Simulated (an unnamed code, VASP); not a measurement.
# P in VASP and in the unnamed code

```
P
1.0
     3.20463    0.00000    0.00000
     1.60231   -2.38254    1.76092
     1.60231   -2.38254   -1.76092
P
2
Cartesian
  3.2046 -1.1913 0.1877
  3.2046 -3.5738 -0.1877
```

Alike in both runs: task single point; functional PBE; k mesh 12 × 12 × 12; occupations gaussian, width 0.05 eV; no spin polarisation.

```csv
,VASP,unnamed code
version,VASP 6.6.1,unnamed code
potentials or method,"VASP PAW PBE potentials, release 64 (P)","scalar-relativistic, plane waves, PAW"
plane-wave cutoff (eV),520,420
valence electrons in the cell,10,10
```

```tsv
	VASP	unnamed code	unnamed code less VASP
gap on the k mesh at the Fermi level (eV)	none	none	-
pressure (GPa)	24.6	25.1	+0.47
traceless stress, the component that is largest in VASP (GPa)	7.55	7.85	+0.300
rms of the force components (eV/Å)	0.985	1.029	+0.0439
```

Atom by atom the forces differ by 0.044 eV/Å (rms over components). A gap of «none» marks a metal or a gap that the smearing closes.

How long it took:

|  | VASP | unnamed code |
| --- | --- | --- |
| wall time | not given | 43 s |
| run on | 1 core | 1 thread |
| processor | Intel Xeon Platinum 8488C (Sapphire Rapids) | Arm Neoverse N1 |
| launch command | `mpirun -np 1 vasp_std > vasp.out` | `dft run input.yaml --threads 1 --pin off --max-ram 2560MiB --backend cpu --events-out ev --progress --plain --runs-dir out` |

Each time is that of a single run on a shared host, so it is rough. A time includes anything else that the run computed. The unnamed code was a development build.
